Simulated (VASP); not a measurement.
Write the native input for VASP 6.6.1 that does the following.

| Property | Result |
| --- | --- |
| Task | electric field gradients |
| Functional | PBE |
| Potentials or basis | VASP PAW PBE potentials, release 64 (Er) |
| Cutoff | 520 eV |
| k mesh | 14 × 14 × 14 |
| Occupations | fermi-dirac, width 0.03 eV |
| Spin | collinear spin, ferromagnetic start |
| Starting moments | [3.0] μB |
| Dipole correction | no |
| Further INCAR settings | ALGO = Normal; EDIFF = 1e-08; NBANDS = 21 |

The structure of Er lies in POSCAR:

```
Er
1.0
    0.0000000000      2.5530585004      2.5530585004
    2.5530585004      0.0000000000      2.5530585004
    2.5530585004      2.5530585004      0.0000000000
Er
1
Direct
    0.0000000000      0.0000000000      0.0000000000
```

This cell differs from its parent crystal: volume scaled by 0.96.

One way to write it, as run:

INCAR

```
SYSTEM = Er
ALGO = Normal ; EDIFF = 1E-8
ENCUT = 520 ; GGA = PE
ISIF = 2 ; ISMEAR = -1
ISPIN = 2 ; LASPH = .TRUE.
LCHARG = .FALSE. ; LEFG = .TRUE.
LMAXMIX = 6 ; LORBIT = 11
LREAL = .FALSE. ; LWAVE = .FALSE.
MAGMOM = 3 ; NBANDS = 21
NELM = 150 ; PREC = Accurate
SIGMA = 0.03
```

KPOINTS

```
k-points
0
G
  14 14 14
  0 0 0
```

Potentials or basis: VASP PAW PBE potentials, release 64 (Er).

Command:

```console
$ cat potpaw_PBE.64/Er/POTCAR > POTCAR
$ mpirun -np 1 vasp_std > vasp.out
```

It gave:

* Pressure: 0.4 GPa
* Net moment: 2.26 μB per cell
* Site moments: Er +2.36 μB
* Valence electrons inside the program's atomic spheres: Er 19.63

Caveat: the magnetic or orbital state may not be the lowest; without QUAD_EFG the Cq values of the log hold for a quadrupole moment of 1 mb, not for the nuclei.

It took 4.1 min on 1 thread of Intel(R) Xeon(R) Platinum 8375C CPU @ 2.90GHz (Ice Lake), with other jobs on the host, peak memory 0.27 GiB.
